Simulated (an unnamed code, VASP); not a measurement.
**One calculation of TiNi, two programs**

```xyz
2
Lattice="2.6988 0.0000 0.0000 0.0000 2.6988 0.0000 0.0000 0.0000 3.5330" Properties=species:S:1:pos:R:3 pbc="T T T"
Ni    0.0000    0.0000    0.0000
Ti    1.3494    1.3494    1.7665
```

Alike in both runs: task single point; functional PBEsol; k mesh 10 × 10 × 8; occupations fermi-dirac, width 0.05 eV; collinear spin.

|  | VASP | unnamed code |
| --- | --- | --- |
| version | VASP 6.6.1 | unnamed code |
| potentials or method | VASP PAW PBE potentials, release 64 (Ni, Ti_sv) | unnamed-code PAW |
| plane-wave cutoff (eV) | 520 | 420 |
| valence electrons in the cell | 22 | 30 |

|  | VASP | unnamed code | unnamed code less VASP |
| --- | --- | --- | --- |
| gap on the k mesh at the Fermi level (eV) | none | none | - |
| pressure (GPa) | 0.2 | 0.3 | +0.06 |
| traceless stress, the component that is largest in VASP (GPa) | -1.24 | -1.08 | +0.161 |
| net moment per atom (μB) | 0.00 | 0.00 | -0.001 |

VASP's potentials were made for PBE, not for PBEsol. A gap of «none» marks a metal or a gap that the smearing closes. VASP's potentials hold 22 valence electrons a cell and the unnamed code's 30, so a difference there can come from the potentials and not from the codes.

Cost of the runs:

|  | VASP | unnamed code |
| --- | --- | --- |
| wall time | not given | 7.8 s |
| run on | 1 core | 2 threads |
| processor | Intel Xeon 8259CL | Arm Neoverse V1 |
| launch command | `mpirun -np 1 vasp_std > vasp.out` | `dft run input.yaml --threads 2 --pin off --max-ram 5632MiB --backend cpu --events-out ev --progress --plain --runs-dir out` |

Each time is that of a single run on a shared host, so it is rough. A time includes anything else that the run computed. The unnamed code was a development build.
